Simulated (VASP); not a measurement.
## In2SbAs: single point with r2SCAN

In2SbAs:

```
As In Sb
1.0
     4.43714    0.00000    0.00000
     0.00000    4.43714    0.00000
     0.00000    0.00000    6.26915
As In Sb
1 2 1
Direct
  0.00000 0.00000 0.00000
  0.00000 0.50000 0.76687
  0.50000 0.00000 0.23313
  0.50000 0.50000 0.50000
```

```yaml
Program: VASP 6.6.1
Task: single point
Functional: r2SCAN
Potentials_or_basis: VASP PAW PBE potentials, release 64 (As, In_d, Sb)
Cutoff: 520 eV
k_mesh: 6 × 6 × 4
Occupations: fermi-dirac, width 0.02 eV
Spin: no spin polarisation
```

The pressure is 1.7 GPa. The largest force is 0.021 eV/Å and the band gap on the k mesh is zero (filled and empty bands touch).

Forces in eV/Å, atoms in the order of the input:
```
As   0.000  0.000  0.000
In   0.000  0.000  0.021
In   0.000  0.000 -0.021
Sb   0.000  0.000  0.000
```

Levels at points of the mesh, in eV from the Fermi level:
```tsv
k point	band 16	band 17	band 18	band 19	band 20	band 21
(0.00, 0.00, 0.00)	-0.08	-0.05	-0.01	-0.01	1.81	1.84
(0.50, 0.00, 0.00)	-2.85	-1.56	-0.75	2.11	2.97	4.62
(0.50, 0.50, 0.00)	-2.42	-2.42	-2.28	1.49	1.74	1.85
(0.00, 0.00, 0.50)	-1.92	-1.15	-1.15	1.88	2.05	2.76
(0.50, 0.00, 0.50)	-1.11	-1.08	-0.67	0.56	1.40	4.33
(0.50, 0.50, 0.50)	-3.05	-2.94	-2.93	4.03	4.03	4.16
```

It took 11 min on 1 thread of Intel Xeon 8259CL (shared host), peak memory 0.32 GiB.

Caveat: semilocal functionals underestimate gaps, so a narrow gap can read as zero; the PAW data sets were made with another functional, which shifts forces and pressure a little; spin-orbit coupling is left out, which moves the levels of the heavy elements.
